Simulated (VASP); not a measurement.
# MnBC3 (Pm-3m) in VASP: further runs

MnBC3 is run at these levels: PBE; tasks: single point, relaxation of cell and atoms.

All numbers are computed with VASP 6.6.1; they aren't measurements. Logs are shortened: lines on timing, memory, paths and dates and some standing lists are left out, and cuts for length are marked.

### Step 1. The cell of the first run

The structure is cubic, space group Pm-3m (No. 221). The conventional cell has a = 3.443 Å, b = 3.443 Å, c = 3.443 Å, α = 90.00°, β = 90.00°, γ = 90.00°. Mn (site symmetry m-3m) has 12 C at 2.43 Å and 8 B at 2.98 Å within 3.2 Å. B (site symmetry m-3m) has 6 C at 1.72 Å within 2.3 Å. C (site symmetry 4/mmm) has 2 B at 1.72 Å within 2.3 Å.

The cell was generated, and may not be a known phase.

### Step 2. Single point, PBE, collinear spin, ferromagnetic start

INCAR reads:

```
SYSTEM = MnBC3
PREC = Accurate
ENCUT = 520
EDIFF = 1E-6
ISMEAR = 0
SIGMA = 0.1
LREAL = .False.
LASPH = .True.
NELM = 150
ALGO = Normal
ISIF = 2
LWAVE = .False.
LCHARG = .False.
ISPIN = 2
MAGMOM = 4 0 0 0 0
LORBIT = 11
LMAXMIX = 4
GGA = PE
NBANDS = 26
```

KPOINTS reads:

```
Automatic mesh
0
Gamma
  6 6 6
  0 0 0
```

POSCAR reads:

```
MnBC3
1.0
    3.4432698742      0.0000000000      0.0000000000
    0.0000000000      3.4432698742      0.0000000000
    0.0000000000      0.0000000000      3.4432698742
Mn B C
1 1 3
Direct
    0.0000000000      0.0000000000      0.0000000000
    0.5000000000      0.5000000000      0.5000000000
    0.5000000000      0.5000000000      0.0000000000
    0.0000000000      0.5000000000      0.5000000000
    0.5000000000      0.0000000000      0.5000000000
```

Potentials or basis: VASP PAW PBE potentials, release 64 (Mn_pv, B, C).

Command:

```console
cat potpaw_PBE.64/Mn_pv/POTCAR potpaw_PBE.64/B/POTCAR potpaw_PBE.64/C/POTCAR > POTCAR
mpirun -np 1 vasp_std > vasp.out
```

OUTCAR:

```text
SYSTEM = MnBC3
   PREC = Accurate
   ENCUT = 520
   EDIFF = 1E-6
   ISMEAR = 0
   LREAL = .False.
   LASPH = .True.
   NELM = 150
   ISIF = 2
   ISPIN = 2
   LORBIT = 11
   GGA = PE

 ion  position               nearest neighbor table
   1  0.000  0.000  0.000-   3 2.43   4 2.43   5 2.43   4 2.43   5 2.43   3 2.43   4 2.43   4 2.43
                             3 2.43   5 2.43   5 2.43   3 2.43
   2  0.500  0.500  0.500-   3 1.72   4 1.72   5 1.72   3 1.72   5 1.72   4 1.72
   3  0.500  0.500  0.000-   2 1.72   2 1.72   1 2.43   1 2.43   1 2.43   1 2.43
   4  0.000  0.500  0.500-   2 1.72   2 1.72   1 2.43   1 2.43   1 2.43   1 2.43
   5  0.500  0.000  0.500-   2 1.72   2 1.72   1 2.43   1 2.43   1 2.43   1 2.43

  LATTYP: Found a simple cubic cell.
 ALAT       =     3.4432698742

  Lattice vectors:

 A1 = (   3.4432698742,   0.0000000000,   0.0000000000)
 A2 = (   0.0000000000,   3.4432698742,   0.0000000000)
 A3 = (   0.0000000000,   0.0000000000,   3.4432698742)

Analysis of symmetry for initial positions (statically):
=====================================================================
 Subroutine PRICEL returns:
 Original cell was already a primitive cell.

 Routine SETGRP: Setting up the symmetry group for a
 simple cubic supercell.

 Subroutine GETGRP returns: Found 48 space group operations
 (whereof 48 operations were pure point group operations)
 out of a pool of 48 trial point group operations.

The static configuration has the point symmetry O_h .

Analysis of symmetry for dynamics (positions and initial velocities):
=====================================================================
 Subroutine PRICEL returns:
 Original cell was already a primitive cell.

 Routine SETGRP: Setting up the symmetry group for a
 simple cubic supercell.

 Subroutine GETGRP returns: Found 48 space group operations
 (whereof 48 operations were pure point group operations)
 out of a pool of 48 trial point group operations.

The dynamic configuration has the point symmetry O_h .

Analysis of structural, dynamic, and magnetic symmetry:
=====================================================================
 Subroutine PRICEL returns:
 Original cell was already a primitive cell.

 Routine SETGRP: Setting up the symmetry group for a
 simple cubic supercell.

 Subroutine GETGRP returns: Found 48 space group operations
 (whereof 48 operations were pure point group operations)
 out of a pool of 48 trial point group operations.

The overall configuration has the point symmetry O_h .

 Subroutine INISYM returns: Found 48 space group operations
 (whereof 48 operations are pure point group operations),
 and found     1 'primitive' translations

----------------------------------------------------------------------------------------

                                     Primitive cell

  volume of cell :      40.8238

  direct lattice vectors                    reciprocal lattice vectors
     3.443269874  0.000000000  0.000000000     0.290421616  0.000000000  0.000000000
     0.000000000  3.443269874  0.000000000     0.000000000  0.290421616  0.000000000
     0.000000000  0.000000000  3.443269874     0.000000000  0.000000000  0.290421616

  length of vectors
     3.443269874  3.443269874  3.443269874     0.290421616  0.290421616  0.290421616

  position of ions in fractional coordinates (direct lattice)
     0.000000000  0.000000000  0.000000000
     0.500000000  0.500000000  0.500000000
     0.500000000  0.500000000  0.000000000
     0.000000000  0.500000000  0.500000000
     0.500000000  0.000000000  0.500000000

  ion indices of the primitive-cell ions
   primitive index   ion index
                 1           1
                 2           2
                 3           3
                 4           4
                 5           5

----------------------------------------------------------------------------------------

 KPOINTS: Automatic mesh

Automatic generation of k-mesh.
 Grid dimensions read from file:
 generate k-points for:    6    6    6

 Generating k-lattice:

  Cartesian coordinates                     Fractional coordinates (reciprocal lattice)
     0.048403603  0.000000000  0.000000000     0.166666667  0.000000000  0.000000000
     0.000000000  0.048403603  0.000000000     0.000000000  0.166666667  0.000000000
     0.000000000  0.000000000  0.048403603     0.000000000  0.000000000  0.166666667

  Length of vectors
     0.048403603  0.048403603  0.048403603

  Shift w.r.t. Gamma in fractional coordinates (k-lattice)
     0.000000000  0.000000000  0.000000000

 Subroutine IBZKPT returns following result:
 ===========================================

 Found     20 irreducible k-points:

 Following reciprocal coordinates:
            Coordinates               Weight
  0.000000  0.000000  0.000000      1.000000
  0.166667  0.000000  0.000000      6.000000
  0.333333  0.000000  0.000000      6.000000
  0.500000  0.000000  0.000000      3.000000
  0.166667  0.166667  0.000000     12.000000
  0.333333  0.166667  0.000000     24.000000
[... 12 lines left out ...]
  0.500000  0.500000  0.333333      6.000000
  0.500000  0.500000  0.500000      1.000000
   k-points           NKPTS =     20   k-points in BZ     NKDIM =     20   number of bands    NBANDS=     26
   number of dos      NEDOS =    301   number of ions     NIONS =      5
   total plane-waves  NPLWV =  21952
   dimension x,y,z NGX =    28 NGY =   28 NGZ =   28
   dimension x,y,z NGXF=    56 NGYF=   56 NGZF=   56
   ions per type =               1   1   3
   NGX,Y,Z   is equivalent  to a cutoff of  13.52, 13.52, 13.52 a.u.
   NGXF,Y,Z  is equivalent  to a cutoff of  27.04, 27.04, 27.04 a.u.
 SYSTEM =  MnBC3
   PREC   = accura    normal or accurate (medium, high low for compatibility)
   ISTART =      0    job   : 0-new  1-cont  2-samecut
   ICHARG =      2    charge: 1-file 2-atom 10-const
   ISPIN  =      2    spin polarized calculation?
   LNONCOLLINEAR =      F non collinear calculations
   LSORBIT =      F    spin-orbit coupling
   LASPH  =      T    aspherical Exc in radial PAW
   ENCUT  =  520.0 eV  38.22 Ry    6.18 a.u.   6.40  6.40  6.40*2*pi/ulx,y,z
   NELM   =    150;   NELMIN=  2; NELMDL= -5     # of ELM steps
   EDIFF  = 0.1E-05   stopping-criterion for ELM
   LREAL  =      F    real-space projection
   EDIFFG = 0.1E-04   stopping-criterion for IOM
   NSW    =      0    number of steps for IOM
   IBRION =     -1    ionic relax: 0-MD 1-quasi-New 2-CG
   NFREE  =      0    steps in history (QN), initial steepest desc. (CG)
   ISIF   =      2    stress and relaxation
   ISYM   =      2    0-nonsym 1-usesym 2-fastsym
   POTIM  = 0.5000    time-step for ionic-motion
   TEBEG  =    0.0;   TEEND  =   0.0 temperature during run
   PSTRESS=    0.0 pullay stress
   NELECT =      28.0000    total number of electrons
   NUPDOWN=      -1.0000    fix difference up-down
   EMIN   =  10.00;   EMAX   =-10.00  energy-range for DOS
   EFERMI =   0.00;   METHOD = LEGACY
   ISMEAR =     0;   SIGMA  =   0.10  broadening in eV -4-tet -1-fermi 0-gaus
   EFERMI_NEDOS =   21; number of points for ismear=-14 and -15
   IALGO  =     38    algorithm
   IMIX   =      4    mixing-type and parameters
     AMIX     =   0.40;   BMIX     =  1.00
     AMIX_MAG =   1.60;   BMIX_MAG =  1.00
  volume/ion in A,a.u.               =       8.16        55.10
  Fermi-wavevector in a.u.,A,eV,Ry     =   1.443743  2.728278 28.359885  2.084393
  Thomas-Fermi vector in A             =   2.562116
   LORBIT       =     11    0 simple, 1 ext, 2 COOP (PROOUT), +10 PAW based schemes
   GGA     = PE    functional components
   LHFCALC =     F    Hartree Fock is set to
   AEXX    =    0.0000 exact exchange contribution
   IVDW    =     0    specifies the selected vdW correction
   LEPSILON=     F    determine dielectric tensor
   LRPA    =     F    only Hartree local field effects (RPA)
 spin polarized calculation
 Gauss-broadening in eV      SIGMA  =   0.10
  energy-cutoff  :      520.00
  volume of cell :       40.82
 maximum number of plane-waves:      1120
 NGX is ok and might be reduce to    28

 number of electron      27.9999993 magnetization      -0.0114510

 number of electron      27.9999993 magnetization       0.0141096

 Free energy of the ion-electron system (eV)
  ---------------------------------------------------
  ext. energy  EPLUGINS =         0.00000000
  ---------------------------------------------------
  free energy    TOTEN  =       -31.68198748 eV

  energy without entropy =      -31.65543786  energy(sigma->0) =      -31.66871267

 E-fermi :   7.8462     XC(G=0): -12.6150

 val. band max:        7.8376173907   @ k =   0.3333   0.3333   0.3333
 cond. band min:       7.8586791592   @ k =   0.5000   0.5000   0.3333
 fundamental gap:      0.0210617685
 Fermi energy:         7.8462228340

 spin component 1

 k-point     1 :       0.0000    0.0000    0.0000
  band No.  band energies     occupation
      1     -40.1486      1.00000
      2     -40.1486      1.00000
      3     -40.1486      1.00000
      4      -9.1306      1.00000
      5       0.0987      1.00000
      6       0.0987      1.00000
[... 18 lines left out ...]
     25      21.6062      0.00000
     26      21.6450      0.00000

 k-point     2 :       0.1667    0.0000    0.0000
  band No.  band energies     occupation
      1     -40.1518      1.00000
      2     -40.1483      1.00000
      3     -40.1483      1.00000
      4      -8.8747      1.00000
      5      -2.1827      1.00000
      6       0.2725      1.00000
[... 18 lines left out ...]
     25      22.0942      0.00000
[... 492 lines left out ...]
     25      23.5835      0.00000
     26      23.5945      0.00000

 k-point    20 :       0.5000    0.5000    0.5000
  band No.  band energies     occupation
      1     -40.1585      1.00000
      2     -40.1585      1.00000
      3     -40.1585      1.00000
      4      -3.7889      1.00000
      5      -3.7532      1.00000
      6      -3.7532      1.00000
[... 18 lines left out ...]
     25      24.3095      0.00000
     26      24.3095      0.00000
 Fermi energy:         7.8462228340

 spin component 2

 k-point     1 :       0.0000    0.0000    0.0000
  band No.  band energies     occupation
      1     -40.1322      1.00000
      2     -40.1322      1.00000
      3     -40.1322      1.00000
      4      -9.1307      1.00000
      5       0.0958      1.00000
      6       0.0958      1.00000
[... 18 lines left out ...]
     25      21.6100      0.00000
     26      21.6385      0.00000

 k-point     2 :       0.1667    0.0000    0.0000
  band No.  band energies     occupation
      1     -40.1354      1.00000
      2     -40.1319      1.00000
      3     -40.1319      1.00000
      4      -8.8748      1.00000
      5      -2.1835      1.00000
      6       0.2699      1.00000
[... 18 lines left out ...]
     25      22.0980      0.00000
[... 492 lines left out ...]
     25      23.5818      0.00000
     26      23.5973      0.00000

 k-point    20 :       0.5000    0.5000    0.5000
  band No.  band energies     occupation
      1     -40.1422      1.00000
      2     -40.1422      1.00000
      3     -40.1422      1.00000
      4      -3.7877      1.00000
      5      -3.7527      1.00000
      6      -3.7527      1.00000
[... 18 lines left out ...]
     25      24.3075      0.00000
     26      24.3075      0.00000

------------------------ aborting loop because EDIFF is reached ----------------------------------------

  FORCE on cell =-STRESS in cart. coord.  units (eV):
  Direction    XX          YY          ZZ          XY          YZ          ZX
  --------------------------------------------------------------------------------------
  -------------------------------------------------------------------------------------
  Total       -3.0086664     -3.0086664     -3.0086664      0.0000000      0.0000000     -0.0000000
  in kB     -118.0786625   -118.0786625   -118.0786625      0.0000000      0.0000000     -0.0000000
  external PRESSURE =    -118.0786625 kB  Pullay stress =       0.0000000 kB

 VOLUME and BASIS-vectors are now :
 -----------------------------------------------------------------------------
  energy-cutoff  :      520.00
  volume of cell :       40.82
      direct lattice vectors                 reciprocal lattice vectors
     3.443269874  0.000000000  0.000000000     0.290421616  0.000000000  0.000000000
     0.000000000  3.443269874  0.000000000     0.000000000  0.290421616  0.000000000
     0.000000000  0.000000000  3.443269874     0.000000000  0.000000000  0.290421616

 POSITION                                       TOTAL-FORCE (eV/Angst)
 -----------------------------------------------------------------------------------
      0.00000      0.00000      0.00000         0.000000      0.000000      0.000000
      1.72163      1.72163      1.72163         0.000000      0.000000      0.000000
      1.72163      1.72163      0.00000         0.000000      0.000000      0.000000
      0.00000      1.72163      1.72163         0.000000      0.000000      0.000000
      1.72163      0.00000      1.72163         0.000000      0.000000      0.000000
 -----------------------------------------------------------------------------------
    total drift:                               -0.000000      0.000000      0.000000

  FREE ENERGIE OF THE ION-ELECTRON SYSTEM (eV)
  ---------------------------------------------------
  free  energy   TOTEN  =       -31.6819874817 eV

  energy  without entropy=      -31.6554378577  energy(sigma->0) =      -31.66871267

 total charge

# of ion       s       p       d       tot
------------------------------------------
    1        0.218   6.160   5.122  11.499
    2        0.640   1.241   0.000   1.881
    3        0.982   1.273   0.000   2.255
    4        0.982   1.273   0.000   2.255
    5        0.982   1.273   0.000   2.255
--------------------------------------------------
tot          3.802  11.221   5.122  20.145

 magnetization (x)

# of ion       s       p       d       tot
------------------------------------------
    1        0.000   0.000   0.010   0.010
    2        0.000   0.001   0.000   0.001
    3        0.000  -0.000   0.000  -0.000
    4        0.000  -0.000   0.000  -0.000
    5        0.000  -0.000   0.000  -0.000
--------------------------------------------------
tot          0.001  -0.000   0.010   0.011
```

It took 94 s on 1 thread of Intel Xeon Platinum 8175M at 2.50GHz (Skylake/Cascade Lake), shared host; peak memory 0.19 GiB.

What came out:

```yaml
Free_energy: -31.6820 eV
Pressure: -11.8 GPa
Band_gap_on_the_k_mesh: zero (filled and empty bands overlap)
Net_moment: 0.01 μB per cell
Valence_electrons_inside_the_program's_atomic_spheres: Mn 11.50; B 1.88; C 2.25
```

Levels at points of the mesh, in eV from the Fermi level:
Spin up:
| k point | band 10 | band 11 | band 12 | band 13 | band 14 | band 15 | band 16 | band 17 | band 18 | band 19 |
| --- | --- | --- | --- | --- | --- | --- | --- | --- | --- | --- |
| (0.00, 0.00, 0.00) | -0.57 | -0.57 | -0.57 | -0.11 | -0.11 | 0.77 | 1.09 | 1.09 | 1.09 | 1.65 |
| (0.50, 0.00, 0.00) | -2.29 | -1.35 | -1.35 | -1.00 | -1.00 | -1.00 | -0.49 | 0.06 | 2.90 | 3.35 |
| (0.50, 0.50, 0.00) | -3.03 | -3.03 | -0.33 | -0.31 | -0.31 | 0.08 | 0.36 | 2.36 | 2.53 | 2.53 |
| (0.50, 0.50, 0.50) | -5.67 | -0.04 | -0.04 | 0.20 | 0.20 | 0.20 | 2.48 | 2.48 | 3.42 | 4.15 |
Spin down:
| k point | band 12 | band 13 | band 14 | band 15 | band 16 | band 17 |
| --- | --- | --- | --- | --- | --- | --- |
| (0.00, 0.00, 0.00) | -0.53 | -0.14 | -0.14 | 0.77 | 1.09 | 1.09 |
| (0.50, 0.00, 0.00) | -1.35 | -1.00 | -0.97 | -0.97 | -0.44 | 0.04 |
| (0.50, 0.50, 0.00) | -0.35 | -0.31 | -0.31 | 0.06 | 0.40 | 2.36 |
| (0.50, 0.50, 0.50) | -0.06 | 0.24 | 0.24 | 0.24 | 2.48 | 2.48 |

Caveat: the cell stands under tension; the moments typed at the start vanished in this run.

(Part 1 of 2 ends here.)

The gap in the log of VASP goes by the Fermi energy; the results here count the filled bands.